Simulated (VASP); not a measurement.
Wanted: the native input for a VASP 6.6.1 run.

| Property | Result |
| --- | --- |
| Task | single point |
| Functional | PBE |
| Potentials or basis | VASP PAW PBE potentials, release 64 (Ba_sv, Zr_sv, O) |
| Cutoff | 600 eV |
| k mesh | 6 × 6 × 6 |
| Occupations | gaussian, width 0.02 eV |
| Spin | no spin polarisation |
| Dipole correction | no |
| Further INCAR settings | ALGO = Normal; EDIFF = 1e-06; NBANDS = 28 |

The structure of BaZrO3 lies in POSCAR:

```
BaZrO3
1.0
    4.2272125528      0.0000000000      0.0000000000
    0.0000000000      4.2272125528      0.0000000000
    0.0000000000      0.0000000000      4.2272125528
Ba Zr O
1 1 3
Direct
    0.0000000000      0.0000000000      0.0000000000
    0.5000000000      0.5000000000      0.5000000000
    0.5000000000      0.5000000000      0.0000000000
    0.0000000000      0.5000000000      0.5000000000
    0.5000000000      0.0000000000      0.5000000000
```

The input as run:

INCAR

```
  PREC = Accurate
  ENCUT = 600
  EDIFF = 1E-6
  ISMEAR = 0
  SIGMA = 0.02
  LREAL = F
  LASPH = T
  NELM = 120
  ALGO = Normal
  ISIF = 2
  LWAVE = F
  LCHARG = F
  GGA = PE
  NBANDS = 28
  GGA_COMPAT = F
```

KPOINTS

```
Automatic mesh
0
Gamma
  6 6 6
```

Potentials or basis: VASP PAW PBE potentials, release 64 (Ba_sv, Zr_sv, O).

Launch:

```console
$ cat potpaw_PBE.64/Ba_sv/POTCAR potpaw_PBE.64/Zr_sv/POTCAR potpaw_PBE.64/O/POTCAR > POTCAR
$ mpirun -np 1 vasp_std > vasp.out
```

Results of the run:

The pressure is 0.8 GPa. The band gap on the k mesh is 3.13 eV (least direct gap 3.38 eV).

Caveat: spin-orbit coupling is left out, which moves the levels of the heavy elements.

Wall time 73 s on 1 thread of Intel Xeon 8481C, on a shared host, peak memory 0.23 GiB.
